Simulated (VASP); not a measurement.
# Si3Ge3N8 (P-6) in VASP: further runs, part 2 of 2

VASP 6.6.1. The steps go on from the part before.

### Step 3. Single point, r2SCAN

POSCAR reads:

```
Si3Ge3N8
1.0
    7.8205151073      0.0000000000      0.0000000000
   -3.9102575537      6.7727647536      0.0000000000
    0.0000000000      0.0000000000      2.9901689729
Si Ge N
3 3 8
Direct
    0.2374192009      0.8242866312      0.5000000000
    0.1757133688      0.4131325696      0.5000000000
    0.5868674304      0.7625807991      0.5000000000
    0.3990891632      0.2285502117      0.0000000000
    0.8294610485      0.6009108368      0.0000000000
    0.7714497883      0.1705389515      0.0000000000
    0.3333333333      0.6666666667      0.5000000000
    0.6666666667      0.3333333333      0.0000000000
    0.9823508489      0.6847233212      0.5000000000
    0.3045479022      0.9593775485      0.0000000000
    0.6548296463      0.6954520978      0.0000000000
    0.3152766788      0.2976275277      0.5000000000
    0.0406224515      0.3451703537      0.0000000000
    0.7023724723      0.0176491511      0.5000000000
```

INCAR.step1 reads:

```
SYSTEM = Si3Ge3N8
ALGO = Normal
EDIFF = 1E-4
ENCUT = 520
GGA = PE
ISMEAR = 0
KPAR = 4
LASPH = .True.
LCHARG = .False.
LREAL = .False.
LWAVE = .True.
NBANDS = 60
NELM = 100
PREC = Accurate
SIGMA = 0.01
```

INCAR.step2 reads:

```
SYSTEM = Si3Ge3N8
ALGO = Normal
EDIFF = 1E-6
ENCUT = 520
ISIF = 2
ISMEAR = 0
ISTART = 1
KPAR = 4
LASPH = .True.
LCHARG = .False.
LMIXTAU = .True.
LREAL = .False.
LWAVE = .False.
METAGGA = R2SCAN
NBANDS = 60
NELM = 100
PREC = Accurate
SIGMA = 0.01
```

KPOINTS reads:

```
k-points
0
Gamma
  6 6 8
  0 0 0
```

Potentials or basis: VASP PAW PBE potentials, release 64 (Si, Ge_d, N).

Run with:

```sh
$ cat potpaw_PBE.64/Si/POTCAR potpaw_PBE.64/Ge_d/POTCAR potpaw_PBE.64/N/POTCAR > POTCAR
$ cp INCAR.step1 INCAR
$ mpirun -np 4 vasp_std > vasp.out
$ cp INCAR.step2 INCAR
$ mpirun -np 4 vasp_std > vasp.out
```

OUTCAR:

```text
SYSTEM = Si3Ge3N8
   EDIFF = 1E-6
   ENCUT = 520
   ISIF = 2
   ISMEAR = 0
   ISTART = 1
   LASPH = .True.
   LREAL = .False.
   METAGGA = R2SCAN
   NELM = 100
   PREC = Accurate

 ion  position               nearest neighbor table
   1  0.237  0.824  0.500-   9 1.73   7 1.73  10 1.75  10 1.75   3 3.00   2 3.00
   2  0.176  0.413  0.500-  12 1.73   7 1.73  13 1.75  13 1.75   3 3.00   1 3.00
   3  0.587  0.763  0.500-  14 1.73   7 1.73  11 1.75  11 1.75   2 3.00   1 3.00
   4  0.399  0.229  0.000-  12 1.82  12 1.82   8 1.83  10 1.85
   5  0.829  0.601  0.000-   9 1.82   9 1.82   8 1.83  11 1.85
   6  0.771  0.171  0.000-  14 1.82  14 1.82   8 1.83  13 1.85
   7  0.333  0.667  0.500-   1 1.73   2 1.73   3 1.73
   8  0.667  0.333  0.000-   6 1.83   5 1.83   4 1.83
   9  0.982  0.685  0.500-   1 1.73   5 1.82   5 1.82
  10  0.305  0.959  0.000-   1 1.75   1 1.75   4 1.85
  11  0.655  0.695  0.000-   3 1.75   3 1.75   5 1.85
  12  0.315  0.298  0.500-   2 1.73   4 1.82   4 1.82
  13  0.041  0.345  0.000-   2 1.75   2 1.75   6 1.85
  14  0.702  0.018  0.500-   3 1.73   6 1.82   6 1.82

  LATTYP: Found a hexagonal cell.
 ALAT       =     7.8205151073
 C/A-ratio  =     0.3823493634

  Lattice vectors:

 A1 = (   7.8205151073,   0.0000000000,   0.0000000000)
 A2 = (  -3.9102575537,   6.7727647536,   0.0000000000)
 A3 = (   0.0000000000,   0.0000000000,   2.9901689729)

Analysis of symmetry for initial positions (statically):
=====================================================================
 Subroutine PRICEL returns:
 Original cell was already a primitive cell.

 Routine SETGRP: Setting up the symmetry group for a
 hexagonal supercell.

 Subroutine GETGRP returns: Found  6 space group operations
 (whereof  6 operations were pure point group operations)
 out of a pool of 24 trial point group operations.

The static configuration has the point symmetry C_3h.

Analysis of symmetry for dynamics (positions and initial velocities):
=====================================================================
 Subroutine PRICEL returns:
 Original cell was already a primitive cell.

 Routine SETGRP: Setting up the symmetry group for a
 hexagonal supercell.

 Subroutine GETGRP returns: Found  6 space group operations
 (whereof  6 operations were pure point group operations)
 out of a pool of 24 trial point group operations.

The dynamic configuration has the point symmetry C_3h.

 Subroutine INISYM returns: Found  6 space group operations
 (whereof  6 operations are pure point group operations),
 and found     1 'primitive' translations

----------------------------------------------------------------------------------------

                                     Primitive cell

  volume of cell :     158.3788

  direct lattice vectors                    reciprocal lattice vectors
     7.820515107  0.000000000  0.000000000     0.127868815  0.073825095  0.000000000
    -3.910257554  6.772764754  0.000000000     0.000000000  0.147650190  0.000000000
     0.000000000  0.000000000  2.990168973     0.000000000  0.000000000  0.334429261

  length of vectors
     7.820515107  7.820515107  2.990168973     0.147650190  0.147650190  0.334429261
[... 91 lines left out ...]
   dimension x,y,z NGXF=   120 NGYF=  120 NGZF=   48
   ions per type =               3   3   8
   NGX,Y,Z   is equivalent  to a cutoff of  12.75, 12.75, 13.34 a.u.
   NGXF,Y,Z  is equivalent  to a cutoff of  25.51, 25.51, 26.69 a.u.
 SYSTEM =  Si3Ge3N8
   PREC   = accura    normal or accurate (medium, high low for compatibility)
   ISTART =      1    job   : 0-new  1-cont  2-samecut
   ICHARG =      0    charge: 1-file 2-atom 10-const
   ISPIN  =      1    spin polarized calculation?
   LNONCOLLINEAR =      F non collinear calculations
   LSORBIT =      F    spin-orbit coupling
   LASPH  =      T    aspherical Exc in radial PAW
   ENCUT  =  520.0 eV  38.22 Ry    6.18 a.u.  14.54 14.54  5.56*2*pi/ulx,y,z
   NELM   =    100;   NELMIN=  2; NELMDL=  0     # of ELM steps
   EDIFF  = 0.1E-05   stopping-criterion for ELM
   LREAL  =      F    real-space projection
   EDIFFG = 0.1E-04   stopping-criterion for IOM
   NSW    =      0    number of steps for IOM
   IBRION =     -1    ionic relax: 0-MD 1-quasi-New 2-CG
   NFREE  =      0    steps in history (QN), initial steepest desc. (CG)
   ISIF   =      2    stress and relaxation
   ISYM   =      2    0-nonsym 1-usesym 2-fastsym
   POTIM  = 0.5000    time-step for ionic-motion
   TEBEG  =    0.0;   TEEND  =   0.0 temperature during run
   PSTRESS=    0.0 pullay stress
   NELECT =      94.0000    total number of electrons
   NUPDOWN=      -1.0000    fix difference up-down
   EMIN   =  10.00;   EMAX   =-10.00  energy-range for DOS
   EFERMI =   0.00;   METHOD = LEGACY
   ISMEAR =     0;   SIGMA  =   0.01  broadening in eV -4-tet -1-fermi 0-gaus
   EFERMI_NEDOS =   21; number of points for ismear=-14 and -15
   IALGO  =     38    algorithm
   IMIX   =      4    mixing-type and parameters
     AMIX     =   0.40;   BMIX     =  1.00
     AMIX_MAG =   1.60;   BMIX_MAG =  1.00
  volume/ion in A,a.u.               =      11.31        76.34
  Fermi-wavevector in a.u.,A,eV,Ry     =   1.375789  2.599864 25.753035  1.892795
  Thomas-Fermi vector in A             =   2.501093
   LORBIT       =      0    0 simple, 1 ext, 2 COOP (PROOUT), +10 PAW based schemes
   METAGGA = R2SCAN    functional components
   LHFCALC =     F    Hartree Fock is set to
   AEXX    =    0.0000 exact exchange contribution
   IVDW    =     0    specifies the selected vdW correction
   LEPSILON=     F    determine dielectric tensor
   LRPA    =     F    only Hartree local field effects (RPA)
 non-spin polarized calculation
 Gauss-broadening in eV      SIGMA  =   0.01
  energy-cutoff  :      520.00
  volume of cell :      158.38
 maximum number of plane-waves:      4325
 NGX is ok and might be reduce to    60
   NGX = 29   NGY = 29   NGZ = 11

 number of electron      94.0000004 magnetization

 Free energy of the ion-electron system (eV)
  ---------------------------------------------------
  ext. energy  EPLUGINS =         0.00000000
  ---------------------------------------------------
  free energy    TOTEN  =      -151.40932428 eV

  energy without entropy =     -151.40932428  energy(sigma->0) =     -151.40932428

 E-fermi :   5.7435     XC(G=0): -11.6235

 val. band max:        5.6628833525   @ k =   0.3333   0.3333   0.0000
 cond. band min:       9.4417567182   @ k =   0.0000   0.0000   0.0000
 fundamental gap:      3.7788733657
 Fermi energy:         5.7435327429

 k-point     1 :       0.0000    0.0000    0.0000
  band No.  band energies     occupation
      1     -19.4982      2.00000
      2     -19.4675      2.00000
      3     -19.4675      2.00000
      4     -19.4128      2.00000
      5     -19.3251      2.00000
      6     -19.3233      2.00000
[... 1477 lines left out ...]
     58      14.1098      0.00000
     59      14.2987      0.00000

 [... further k-points ...]

 [bands above 59 left out]

------------------------ aborting loop because EDIFF is reached ----------------------------------------

  FORCE on cell =-STRESS in cart. coord.  units (eV):
  Direction    XX          YY          ZZ          XY          YZ          ZX
  --------------------------------------------------------------------------------------
  -------------------------------------------------------------------------------------
  Total        0.2819388      0.2819388      0.2268308      0.0001222      0.0000000      0.0000000
  in kB        2.8521240      2.8521240      2.2946453      0.0012362      0.0000000      0.0000000
  external PRESSURE =       2.6662978 kB  Pullay stress =       0.0000000 kB

 VOLUME and BASIS-vectors are now :
 -----------------------------------------------------------------------------
  energy-cutoff  :      520.00
  volume of cell :      158.38
      direct lattice vectors                 reciprocal lattice vectors
     7.820515107  0.000000000  0.000000000     0.127868815  0.073825095  0.000000000
    -3.910257554  6.772764754  0.000000000     0.000000000  0.147650190  0.000000000
     0.000000000  0.000000000  2.990168973     0.000000000  0.000000000  0.334429261

 POSITION                                       TOTAL-FORCE (eV/Angst)
 -----------------------------------------------------------------------------------
     -1.36643      5.58270      1.49508        -0.001808     -0.001554     -0.000000
     -0.24129      2.79805      1.49508         0.002250     -0.000789      0.000000
      1.60772      5.16478      1.49508        -0.000442      0.002343     -0.000000
      2.22739      1.54792      0.00000         0.005711     -0.004714     -0.000000
      4.13710      4.06983      0.00000        -0.006938     -0.002589     -0.000000
      5.36628      1.15502      0.00000         0.001227      0.007303     -0.000000
     -0.00000      4.51518      1.49508        -0.000000      0.000000     -0.000000
      3.91026      2.25759      0.00000        -0.000000     -0.000000     -0.000000
      5.00505      4.63747      1.49508         0.055318      0.037998     -0.000000
     -1.36969      6.49764      0.00000         0.005738     -0.053602     -0.000000
      2.40171      4.71013      0.00000        -0.049290      0.021832     -0.000000
      1.30183      2.01576      1.49508        -0.060566      0.028908     -0.000000
     -1.03202      2.33776      0.00000         0.043552      0.031770      0.000000
      5.42390      0.11953      1.49508         0.005248     -0.066905     -0.000000
 -----------------------------------------------------------------------------------
    total drift:                               -0.000033     -0.000068     -0.000001

  FREE ENERGIE OF THE ION-ELECTRON SYSTEM (eV)
  ---------------------------------------------------
  free  energy   TOTEN  =      -151.4093242779 eV

  energy  without entropy=     -151.4093242779  energy(sigma->0) =     -151.40932428
```

It took 4.6 min on 4 MPI ranks of Intel Xeon Platinum 8488C (Sapphire Rapids), shared host; peak memory 0.51 GiB.

What came out:

```yaml
Free_energy: -151.4093 eV
Pressure: 0.3 GPa
Largest_force: 0.067 eV/Å
Band_gap_on_the_k_mesh: 3.78 eV
```

Forces in eV/Å, atoms in the order of the input:
```
Si  -0.002 -0.002  0.000
Si   0.002 -0.001  0.000
Si   0.000  0.002  0.000
Ge   0.006 -0.005  0.000
Ge  -0.007 -0.003  0.000
Ge   0.001  0.007  0.000
N    0.000  0.000  0.000
N    0.000  0.000  0.000
N    0.055  0.038  0.000
N    0.006 -0.054  0.000
N   -0.049  0.022  0.000
N   -0.061  0.029  0.000
N    0.044  0.032  0.000
N    0.005 -0.067  0.000
```

Levels at points of the mesh, in eV from the valence-band top:
```
           k point  band 43  band 44  band 45  band 46  band 47  band 48  band 49  band 50  band 51  band 52
(0.00, 0.00, 0.00)    -1.04    -1.04    -0.50    -0.48     0.00     3.78     4.82     4.82     4.82     5.30
(0.50, 0.00, 0.00)    -1.49    -1.30    -0.63    -0.43     0.00     4.47     4.93     4.98     5.27     5.53
(0.00, 0.00, 0.50)    -1.58    -1.50    -1.41    -1.41    -1.14     4.90     4.90     5.31     5.31     6.77
(0.50, 0.00, 0.50)    -1.76    -1.39    -1.38    -1.13    -0.91     4.52     5.28     5.78     6.26     6.51
```

Caveat: the PAW data sets were made with another functional, which shifts forces and pressure a little. A k mesh can miss the band edges.
